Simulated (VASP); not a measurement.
# P: single point with PBEsol

P:

```
CELL_PARAMETERS angstrom
2.42153 0.00000 0.00000
0.00000 2.42153 0.00000
0.00000 0.00000 2.42156
ATOMIC_POSITIONS crystal
P 0.00000 0.00000 0.00000
```

This isn't the form of P at room conditions, which is orthorhombic.

| Quantity | Value |
| --- | --- |
| Program | VASP 6.6.1 |
| Task | single point |
| Functional | PBEsol |
| Potentials or basis | VASP PAW PBE potentials, release 64 (P) |
| Cutoff | 500 eV |
| k mesh | 18 × 18 × 18 |
| Occupations | gaussian, width 0.1 eV |
| Spin | no spin polarisation |
| Dipole correction | no |
| Further INCAR settings | ALGO = Normal; EDIFF = 1e-06; NBANDS = 8 |

```yaml
Pressure: 0.1 GPa
Band_gap_on_the_k_mesh: zero (an odd number of electrons rules out a gap without spin polarisation)
```

Levels at points of the mesh, in eV from the Fermi level:
```csv
k point,band 1,band 2,band 3,band 4,band 5,band 6,band 7
"(0.00, 0.00, 0.00)",-16.69,5.23,5.23,5.23,6.89,6.89,14.45
"(0.50, 0.00, 0.00)",-12.21,-8.85,8.17,8.17,9.54,14.56,14.56
"(0.50, 0.50, 0.00)",-7.35,-5.32,-5.32,0.81,10.89,17.19,17.19
"(0.00, 0.00, 0.50)",-12.21,-8.85,8.17,8.17,9.54,14.56,14.56
"(0.50, 0.00, 0.50)",-7.35,-5.32,-5.32,0.81,10.89,17.19,17.19
"(0.50, 0.50, 0.50)",-2.11,-2.11,-2.11,-1.25,4.63,4.63,4.63
```

Run time: 29 s on 1 thread of Intel(R) Xeon(R) Processor (Emerald Rapids), on a shared host, peak memory 0.15 GiB.

Caveat: the PAW data sets were made with another functional, which shifts forces and pressure a little; an odd number of electrons without spin polarisation forces a metal; a magnetic or distorted state may lie lower.
